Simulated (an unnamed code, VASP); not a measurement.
**Two plane-wave programs on GaN**

The input POSCAR:

```
GaN
1.0
    3.1830984299      0.0000000000      0.0000000000
   -1.5915492150      2.7566441030      0.0000000000
    0.0000000000      0.0000000000      5.1835962425
Ga N
2 2
Direct
    0.3333333333      0.6666666667      1.0232246371
    0.6666666667      0.3333333333      0.4749955721
    0.3333333333      0.6666666667      0.3780951715
    0.6666666667      0.3333333333      0.8736846193
```

File INCAR.step1:

```
SYSTEM = GaN
PREC = Accurate ; ENCUT = 520
ISMEAR = 0 ; SIGMA = 0.05
LREAL = .False. ; LASPH = .True.
NELM = 60 ; NBANDS = 26
GGA = PE ; ALGO = Normal
EDIFF = 1E-4 ; LWAVE = .True.
LCHARG = .False.
```

Contents of INCAR.step2:

```
SYSTEM = GaN
PREC = Accurate ; ENCUT = 520
EDIFF = 1E-6 ; ISMEAR = 0
SIGMA = 0.05 ; LREAL = .False.
LASPH = .True. ; NELM = 60
ALGO = Normal ; ISIF = 2
LWAVE = .False. ; LCHARG = .False.
METAGGA = R2SCAN ; LMIXTAU = .True.
NBANDS = 26 ; ISTART = 1
```

The input KPOINTS:

```
Automatic mesh
0
Gamma
  12 12 6
  0 0 0
```

Input for the unnamed code:

```yaml
crystal:
  lattice:
    - [3.1830984299, 0.0, 0.0]
    - [-1.591549215, 2.756644103, 0.0]
    - [0.0, 0.0, 5.1835962425]
  atoms:
    - { symbol: Ga, position: [0.3333333333, 0.6666666667, 1.0232246371] }
    - { symbol: Ga, position: [0.6666666667, 0.3333333333, 0.4749955721] }
    - { symbol: "N", position: [0.3333333333, 0.6666666667, 0.3780951715] }
    - { symbol: "N", position: [0.6666666667, 0.3333333333, 0.8736846193] }
basis:
  ecutwfc: 500
kpoints:
  mp_grid: { grid: [12, 12, 6] }
hamiltonian:
  xc: r2scan
scf:
  occupations: { method: gaussian, width: 0.05 }
output:
  forces: true
  stress: true
  eigenvalues: true
```

Change from the starting cell: mode 6 (335.5 1/cm) frozen in, largest displacement +0.125 Å.

Alike in both runs: task single point; functional r2SCAN; k mesh 12 × 12 × 6; occupations gaussian, width 0.05 eV; no spin polarisation.

|  | VASP | unnamed code |
| --- | --- | --- |
| version | VASP 6.6.1 | unnamed code |
| potentials or method | VASP PAW PBE potentials, release 64 (Ga_d, N), cutoff 520 eV | scalar-relativistic, plane waves, PAW |
| valence electrons in the cell | 36 | 36 |

```csv
,VASP,unnamed code,unnamed code less VASP
gap on the k mesh at the Fermi level (eV),1.68,1.70,+0.020
least direct gap on the mesh (eV),1.68,1.70,+0.020
pressure (GPa),3.3,2.2,-1.14
"traceless stress, the component that is largest in VASP (GPa)",1.21,1.23,+0.023
rms of the force components (eV/Å),1.544,1.517,-0.0274
```

VASP's potentials were made for PBE, not for r2SCAN. Atom by atom the forces differ by 0.028 eV/Å (rms over components). The functional is the same, so the differences come from potentials, cutoffs and numerics.

Time and hardware:

|  | unnamed code | VASP |
| --- | --- | --- |
| wall time | 13 s | not given |
| run on | 2 threads | 1 core |
| processor | virtual AMD Turin (Zen 5) | Intel Xeon 6975P-C |
| launch command | `dft run input.yaml --threads 2 --pin off --max-ram 5120MiB --backend cpu --events-out ev --progress --plain --runs-dir out` | `mpirun -np 1 vasp_std > vasp.out` |

Each run was timed once on a host shared with other jobs, which can slow it. A run may also have computed things that aren't shown. The unnamed code was a development build. These times show the scale of the cost.
